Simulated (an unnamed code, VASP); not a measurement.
In2Te2O in VASP and in the unnamed code

```xyz
10
Lattice="3.9475 0.0000 0.0000 0.0000 3.9475 0.0000 0.0000 0.0000 17.0609" Properties=species:S:1:pos:R:3 pbc="T T T"
In    1.9737    0.0000   11.3608
In    0.0000    1.9737   16.0122
In    1.9737    0.0000    1.0487
In    0.0000    1.9737    5.7001
Te    1.9737    0.0000   14.1999
Te    0.0000    1.9737   10.2926
Te    0.0000    1.9737    2.8610
Te    1.9737    0.0000    6.7683
O     1.9737    1.9737    0.0000
O     0.0000    0.0000    0.0000
```

Alike in both runs: functional PBE; k mesh 8 × 8 × 2; occupations gaussian, width 0.1 eV; no spin polarisation.

The unnamed code relaxed the structure, and its values are those at the end. VASP's run is a single point on that final structure, the one shown.

|  | VASP | unnamed code |
| --- | --- | --- |
| version | VASP 6.6.1 | unnamed code |
| potentials or method | VASP PAW PBE potentials, release 64 (In_d, Te, O) | scalar-relativistic, plane waves, PAW |
| plane-wave cutoff (eV) | 520 | 420 |
| valence electrons in the cell | 88 | 128 |

```csv
,VASP,unnamed code,unnamed code less VASP
gap on the k mesh at the Fermi level (eV),none,none,-
pressure (GPa),0.1,0.0,-0.05
rms of the force components (eV/Å),0.008,0.000,-0.0080
```

A gap of «none» marks a metal or a gap that the smearing closes. With one functional, cell and mesh, what is left measures potentials, basis and numerics. VASP's potentials hold 88 valence electrons a cell and the unnamed code's 128, so a difference there can come from the potentials and not from the codes.

Neither program's run includes spin-orbit coupling.

Cost of the runs:

|  | VASP | unnamed code |
| --- | --- | --- |
| wall time | not given | 15 min |
| run on | 1 core | 1 thread |
| processor | Intel Xeon Platinum 8259CL (Skylake/Cascade Lake) | Intel Xeon at 2.5 GHz (Skylake/Cascade Lake) |
| launch command | `mpirun -np 1 vasp_std > vasp.out` | `dft run input.yaml --threads 1 --pin off --max-ram 2560MiB --backend cpu --events-out ev --progress --plain --runs-dir out` |

Each time is that of a single run on a shared host, so it is rough. The unnamed code's time covers its whole relaxation, of 14 steps. The unnamed code was a development build. These times show the scale of the cost.
